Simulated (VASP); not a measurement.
# Cs2YbF6 in VASP: single point with r2SCAN

Aim: the single point of Cs2YbF6 with r2SCAN.

Everything below comes from runs of VASP 6.6.1. Logs are shortened: lines on timing, memory, paths and dates and some standing lists are left out, and cuts for length are marked.

### Step 1. The cell of the first run

The typed cell holds 9 atoms: a = 6.379 Å, b = 6.379 Å, c = 4.991 Å, α = 90.00°, β = 90.00°, γ = 60.00°.

### Step 2. Single point, r2SCAN

POSCAR reads:

```
Cs2YbF6
1.0
    3.1893938300      5.5241893700      0.0000000000
   -3.1893938300      5.5241893700      0.0000000000
    0.0000000000      0.0000000000      4.9912261900
Yb Cs F
1 2 6
Direct
    0.0000000000      0.0000000000      0.0000000000
    0.3333000000      0.3334000000      0.6920000000
    0.6667000000      0.6666000000      0.3080000000
    0.1600000000      0.6800000000      0.1980000000
    0.1600000000      0.1600000000      0.1980000000
    0.6800000000      0.1600000000      0.1980000000
    0.8400000000      0.3200000000      0.8020000000
    0.3200000000      0.8400000000      0.8020000000
    0.8400000000      0.8400000000      0.8020000000
```

INCAR.step1 reads:

```
ALGO = All
EDIFF = 1E-5
ENCUT = 880
GGA = PE
GGA_COMPAT = F
ISEARCH = 1
ISMEAR = -1
KPAR = 4
LASPH = T
LCHARG = F
LMAXMIX = 6
LREAL = F
LWAVE = T
NBANDS = 52
NELM = 300
PREC = Accurate
SIGMA = 0.1
```

INCAR.step2 reads:

```
ALGO = All
EDIFF = 1E-6
ENCUT = 880
GGA_COMPAT = F
ISEARCH = 1
ISIF = 2
ISMEAR = -1
ISTART = 1
KPAR = 4
LASPH = T
LCHARG = F
LMAXMIX = 6
LMIXTAU = T
LREAL = F
LWAVE = F
METAGGA = R2SCAN
NBANDS = 52
NELM = 300
PREC = Accurate
SIGMA = 0.1
```

KPOINTS reads:

```
k-points
0
Gamma
  4 4 5
```

Potentials or basis: VASP PAW PBE potentials, release 64 (Yb, Cs_sv, F).

Started as:

```
$ cat potpaw_PBE.64/Yb/POTCAR potpaw_PBE.64/Cs_sv/POTCAR potpaw_PBE.64/F/POTCAR > POTCAR
$ cp INCAR.step1 INCAR
$ mpirun -np 4 vasp_std > vasp.out
$ cp INCAR.step2 INCAR
$ mpirun -np 4 vasp_std > vasp.out
```

OUTCAR:

```text
EDIFF = 1E-6
   ENCUT = 880
   ISIF = 2
   ISMEAR = -1
   ISTART = 1
   LASPH = T
   LREAL = F
   METAGGA = R2SCAN
   NELM = 300
   PREC = Accurate

 ion  position               nearest neighbor table
   1  0.000  0.000  0.000-   5 2.03   9 2.03   6 2.03   7 2.03   8 2.03   4 2.03
   2  0.333  0.333  0.692-
   3  0.667  0.667  0.308-
   4  0.160  0.680  0.198-   1 2.03
   5  0.160  0.160  0.198-   1 2.03
   6  0.680  0.160  0.198-   1 2.03
   7  0.840  0.320  0.802-   1 2.03
   8  0.320  0.840  0.802-   1 2.03
   9  0.840  0.840  0.802-   1 2.03

  LATTYP: Found a hexagonal cell.
 ALAT       =     6.3787852447
 C/A-ratio  =     0.7824728375

  Lattice vectors:

 A1 = (   3.1893938300,  -5.5241893700,   0.0000000000)
 A2 = (   3.1893938300,   5.5241893700,   0.0000000000)
 A3 = (   0.0000000000,   0.0000000000,   4.9912261900)

Analysis of symmetry for initial positions (statically):
=====================================================================
 Subroutine PRICEL returns:
 Original cell was already a primitive cell.

 Routine SETGRP: Setting up the symmetry group for a
 hexagonal supercell.

 Subroutine GETGRP returns: Found  4 space group operations
 (whereof  4 operations were pure point group operations)
 out of a pool of 24 trial point group operations.

The static configuration has the point symmetry C_2h.

Analysis of symmetry for dynamics (positions and initial velocities):
=====================================================================
 Subroutine PRICEL returns:
 Original cell was already a primitive cell.

 Routine SETGRP: Setting up the symmetry group for a
 hexagonal supercell.

 Subroutine GETGRP returns: Found  4 space group operations
 (whereof  4 operations were pure point group operations)
 out of a pool of 24 trial point group operations.

The dynamic configuration has the point symmetry C_2h.

 Subroutine INISYM returns: Found  4 space group operations
 (whereof  4 operations are pure point group operations),
 and found     1 'primitive' translations

----------------------------------------------------------------------------------------

                                     Primitive cell

  volume of cell :     175.8790

  direct lattice vectors                    reciprocal lattice vectors
     3.189393830  5.524189370  0.000000000     0.156769602  0.090511017  0.000000000
    -3.189393830  5.524189370  0.000000000    -0.156769602  0.090511017  0.000000000
     0.000000000  0.000000000  4.991226190     0.000000000  0.000000000  0.200351569

  length of vectors
     6.378785245  6.378785245  4.991226190     0.181021966  0.181021966  0.200351569

  position of ions in fractional coordinates (direct lattice)
     0.000000000  0.000000000  0.000000000
     0.333300000  0.333400000  0.692000000
     0.666700000  0.666600000  0.308000000
     0.160000000  0.680000000  0.198000000
     0.160000000  0.160000000  0.198000000
     0.680000000  0.160000000  0.198000000
     0.840000000  0.320000000  0.802000000
     0.320000000  0.840000000  0.802000000
     0.840000000  0.840000000  0.802000000

  ion indices of the primitive-cell ions
   primitive index   ion index
                 1           1
                 2           2
                 3           3
                 4           4
                 5           5
                 6           6
                 7           7
                 8           8
                 9           9

----------------------------------------------------------------------------------------

 KPOINTS: k-points

Automatic generation of k-mesh.
 Grid dimensions read from file:
 generate k-points for:    4    4    5

 Generating k-lattice:

  Cartesian coordinates                     Fractional coordinates (reciprocal lattice)
     0.039192400  0.022627754  0.000000000     0.250000000  0.000000000  0.000000000
    -0.039192400  0.022627754  0.000000000     0.000000000  0.250000000  0.000000000
     0.000000000  0.000000000  0.040070314     0.000000000  0.000000000  0.200000000

  Length of vectors
     0.045255492  0.045255492  0.040070314

  Shift w.r.t. Gamma in fractional coordinates (k-lattice)
     0.000000000  0.000000000  0.000000000

 Subroutine IBZKPT returns following result:
 ===========================================

 Found     27 irreducible k-points:

 Following reciprocal coordinates:
            Coordinates               Weight
  0.000000  0.000000  0.000000      1.000000
  0.250000 -0.000000  0.000000      4.000000
 -0.000000  0.250000  0.000000      2.000000
  0.500000 -0.000000  0.000000      2.000000
 -0.000000  0.500000  0.000000      1.000000
  0.500000  0.250000  0.000000      2.000000
[... 16 lines left out ...]
  0.500000 -0.000000  0.400000      4.000000
 -0.000000  0.500000  0.400000      2.000000
 [... further k-points ...]
   k-points           NKPTS =     27   k-points in BZ     NKDIM =     27   number of bands    NBANDS=     52
   number of dos      NEDOS =    301   number of ions     NIONS =      9
   total plane-waves  NPLWV = 196608
   dimension x,y,z NGX =    64 NGY =   64 NGZ =   48
   dimension x,y,z NGXF=   128 NGYF=  128 NGZF=   96
   ions per type =               1   2   6
   NGX,Y,Z   is equivalent  to a cutoff of  16.68, 16.68, 15.99 a.u.
   NGXF,Y,Z  is equivalent  to a cutoff of  33.36, 33.36, 31.98 a.u.
 SYSTEM =  unknown system
   PREC   = accura    normal or accurate (medium, high low for compatibility)
   ISTART =      1    job   : 0-new  1-cont  2-samecut
   ICHARG =      0    charge: 1-file 2-atom 10-const
   ISPIN  =      1    spin polarized calculation?
   LNONCOLLINEAR =      F non collinear calculations
   LSORBIT =      F    spin-orbit coupling
   LASPH  =      T    aspherical Exc in radial PAW
   ENCUT  =  880.0 eV  64.68 Ry    8.04 a.u.  15.43 15.43 12.07*2*pi/ulx,y,z
   NELM   =    300;   NELMIN=  2; NELMDL=  0     # of ELM steps
   EDIFF  = 0.1E-05   stopping-criterion for ELM
   LREAL  =      F    real-space projection
   EDIFFG = 0.1E-04   stopping-criterion for IOM
   NSW    =      0    number of steps for IOM
   IBRION =     -1    ionic relax: 0-MD 1-quasi-New 2-CG
   NFREE  =      0    steps in history (QN), initial steepest desc. (CG)
   ISIF   =      2    stress and relaxation
   ISYM   =      2    0-nonsym 1-usesym 2-fastsym
   POTIM  = 0.5000    time-step for ionic-motion
   TEBEG  =    0.0;   TEEND  =   0.0 temperature during run
   PSTRESS=    0.0 pullay stress
   NELECT =      84.0000    total number of electrons
   NUPDOWN=      -1.0000    fix difference up-down
   EMIN   =  10.00;   EMAX   =-10.00  energy-range for DOS
   EFERMI =   0.00;   METHOD = LEGACY
   ISMEAR =    -1;   SIGMA  =   0.10  broadening in eV -4-tet -1-fermi 0-gaus
   EFERMI_NEDOS =   21; number of points for ismear=-14 and -15
   IALGO  =     58    algorithm
   IMIX   =      4    mixing-type and parameters
     AMIX     =   0.40;   BMIX     =  1.00
     AMIX_MAG =   1.60;   BMIX_MAG =  1.00
  volume/ion in A,a.u.               =      19.54       131.88
  Fermi-wavevector in a.u.,A,eV,Ry     =   1.279666  2.418218 22.280151  1.637545
  Thomas-Fermi vector in A             =   2.412138
   LORBIT       =      0    0 simple, 1 ext, 2 COOP (PROOUT), +10 PAW based schemes
   METAGGA = R2SCAN    functional components
   LHFCALC =     F    Hartree Fock is set to
   AEXX    =    0.0000 exact exchange contribution
   IVDW    =     0    specifies the selected vdW correction
   LEPSILON=     F    determine dielectric tensor
   LRPA    =     F    only Hartree local field effects (RPA)
 non-spin polarized calculation
  energy-cutoff  :      880.00
  volume of cell :      175.88
 maximum number of plane-waves:     10465
 NGX is ok and might be reduce to    64

 number of electron      83.9999993 magnetization

 Free energy of the ion-electron system (eV)
  ---------------------------------------------------
  ext. energy  EPLUGINS =         0.00000000
  ---------------------------------------------------
  free energy    TOTEN  =      -131.92942551 eV

  energy without entropy =     -131.61178168  energy(sigma->0) =     -131.77060360

 E-fermi :  -2.6323     XC(G=0):  -9.3886

 val. band max:       -2.7269854584   @ k =   0.0000   0.0000   0.0000
 cond. band min:      -2.6188337371   @ k =   0.0000   0.0000   0.4000
 fundamental gap:      0.1081517213
 Fermi energy:        -2.6323378639

 k-point     1 :       0.0000    0.0000    0.0000
  band No.  band energies     occupation
      1     -54.1698      2.00000
      2     -26.8251      2.00000
      3     -26.8250      2.00000
      4     -26.3468      2.00000
      5     -24.2469      2.00000
      6     -24.0264      2.00000
[... 44 lines left out ...]
     51       7.9337      0.00000
     52       8.0252      0.00000

 k-point     2 :       0.2500   -0.0000    0.0000
  band No.  band energies     occupation
      1     -54.1698      2.00000
      2     -26.8301      2.00000
      3     -26.8256      2.00000
      4     -26.3444      2.00000
      5     -24.2186      2.00000
      6     -24.0406      2.00000
[... 44 lines left out ...]
     51       8.0109      0.00000
     52       8.2118      0.00000

 k-point     3 :      -0.0000    0.2500    0.0000
  band No.  band energies     occupation
      1     -54.1698      2.00000
      2     -26.8302      2.00000
      3     -26.8255      2.00000
      4     -26.3444      2.00000
      5     -24.2186      2.00000
      6     -24.0407      2.00000
[... 44 lines left out ...]
     51       8.0633      0.00000
     52       8.3980      0.00000
[... 1046 lines left out ...]
 k-point    23 :       0.5000   -0.0000    0.4000
  band No.  band energies     occupation
      1     -54.1698      2.00000
      2     -26.8291      2.00000
      3     -26.8216      2.00000
      4     -26.3543      2.00000
      5     -24.1595      2.00000
      6     -24.0671      2.00000
[... 44 lines left out ...]
     51       8.0256      0.00000
     52       8.5259      0.00000

 k-point    24 :      -0.0000    0.5000    0.4000
  band No.  band energies     occupation
      1     -54.1698      2.00000
      2     -26.8291      2.00000
      3     -26.8216      2.00000
      4     -26.3543      2.00000
      5     -24.1595      2.00000
      6     -24.0672      2.00000
[... 44 lines left out ...]
     51       7.9885      0.00000
     52       8.3270      0.00000

 [... further k-points ...]
[... 5 lines left out ...]
  --------------------------------------------------------------------------------------
  -------------------------------------------------------------------------------------
  Total        5.0181045      5.0147065      4.0831334     -0.0029384      0.0000813     -0.0001406
  in kB       45.7126427     45.6816882     37.1954828     -0.0267675      0.0007406     -0.0012807
  external PRESSURE =      42.8632712 kB  Pullay stress =       0.0000000 kB

 VOLUME and BASIS-vectors are now :
 -----------------------------------------------------------------------------
  energy-cutoff  :      880.00
  volume of cell :      175.88
      direct lattice vectors                 reciprocal lattice vectors
     3.189393830  5.524189370  0.000000000     0.156769602  0.090511017  0.000000000
    -3.189393830  5.524189370  0.000000000    -0.156769602  0.090511017  0.000000000
     0.000000000  0.000000000  4.991226190     0.000000000  0.000000000  0.200351569

 POSITION                                       TOTAL-FORCE (eV/Angst)
 -----------------------------------------------------------------------------------
      0.00000      0.00000      0.00000        -0.000000      0.000000     -0.000000
     -0.00032      3.68298      3.45393         0.000772     -0.000446      0.045234
      0.00032      7.36540      1.53730        -0.000772      0.000446     -0.045234
     -1.65848      4.64032      0.98826         0.750941     -0.433556      0.874859
      0.00000      1.76774      0.98826         0.000005      0.867021      0.874811
      1.65848      4.64032      0.98826        -0.750860     -0.433515      0.874811
      1.65848      6.40806      4.00296        -0.750941      0.433556     -0.874859
     -1.65848      6.40806      4.00296         0.750860      0.433515     -0.874811
      0.00000      9.28064      4.00296        -0.000005     -0.867021     -0.874811
 -----------------------------------------------------------------------------------
    total drift:                                0.000000      0.000000     -0.000000

  FREE ENERGIE OF THE ION-ELECTRON SYSTEM (eV)
  ---------------------------------------------------
  free  energy   TOTEN  =      -131.9294255095 eV

  energy  without entropy=     -131.6117767953  energy(sigma->0) =     -131.77060115
```

Wall time 43 min (4 MPI ranks of Intel Xeon Platinum 8259CL at 2.50GHz (Skylake/Cascade Lake), shared host); peak memory 1.3 GiB.

What came out:

```yaml
Free_energy: -131.9294 eV
Pressure: 4.3 GPa
Largest_force: 1.232 eV/Å
Band_gap_on_the_k_mesh: 0.11 eV (least direct gap 0.13 eV)
```

Forces in eV/Å, atoms in the order of the input:
```
Yb   0.000  0.000  0.000
Cs   0.001  0.000  0.045
Cs  -0.001  0.000 -0.045
F    0.751 -0.434  0.875
F    0.000  0.867  0.875
F   -0.751 -0.434  0.875
F   -0.751  0.434 -0.875
F    0.751  0.434 -0.875
F    0.000 -0.867 -0.875
```

Stress tensor (GPa, compression positive):
```
4.57 0.00 0.00
0.00 4.57 0.00
0.00 0.00 3.72
```

Caveat: the cell stands under pressure; the PAW data sets were made with another functional, which shifts forces and pressure a little; spin-orbit coupling is left out, which moves the levels of the heavy elements. A k mesh can miss the band edges.
